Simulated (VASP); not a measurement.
YTl:

```
Y Tl
1.0
     3.75100    0.00000    0.00000
     0.00000    3.75100    0.00000
     0.00000    0.00000    3.75100
Y Tl
1 1
Direct
  0.50000 0.50000 0.50000
  0.00000 0.00000 0.00000
```

- Program: VASP 6.6.1
- Task: relaxation of cell and atoms
- Functional: PBEsol
- Dispersion: D3(BJ)
- Potentials or basis: VASP PAW PBE potentials, release 64 (Y_sv, Tl_d)
- Cutoff: 500 eV
- k mesh: 6 × 6 × 6
- Occupations: methfessel-paxton, width 0.1 eV
- Spin: no spin polarisation

At the start: pressure -3.3 GPa; volume 26.39 Å³/atom.

Where does the relaxation end?

Over 3 steps the energy falls by 16.4 meV/atom and the volume is 24.87 Å³/atom (-5.7 %); space group Pm-3m (No. 221, to 0.1 Å) before and after.

Step by step:
| step | energy change (eV) | largest force (eV/Å) | pressure (GPa) | volume (Å³) |
| --- | --- | --- | --- | --- |
| 1 | 0.0000 | 0.0000 | -3.29 | 52.78 |
| 2 | -0.0287 | 0.0000 | 1.40 | 48.74 |
| 3 | -0.0329 | 0.0000 | -0.02 | 49.75 |

Final structure:
```
CELL_PARAMETERS angstrom
3.67785 0.00000 0.00000
0.00000 3.67785 0.00000
0.00000 0.00000 3.67785
ATOMIC_POSITIONS crystal
Y 0.50000 0.50000 0.50000
Tl 0.00000 0.00000 0.00000
```

Caveat: the PAW data sets were made with another functional, which shifts forces and pressure a little.

Time and hardware: the PBEsol+D3(BJ) cell relaxation behind this (2 atoms in its input) took 34 s on one MPI rank of Intel Xeon 8481C. Launch command: `mpirun -np 1 vasp_std > vasp.out`. The host was shared with other jobs.
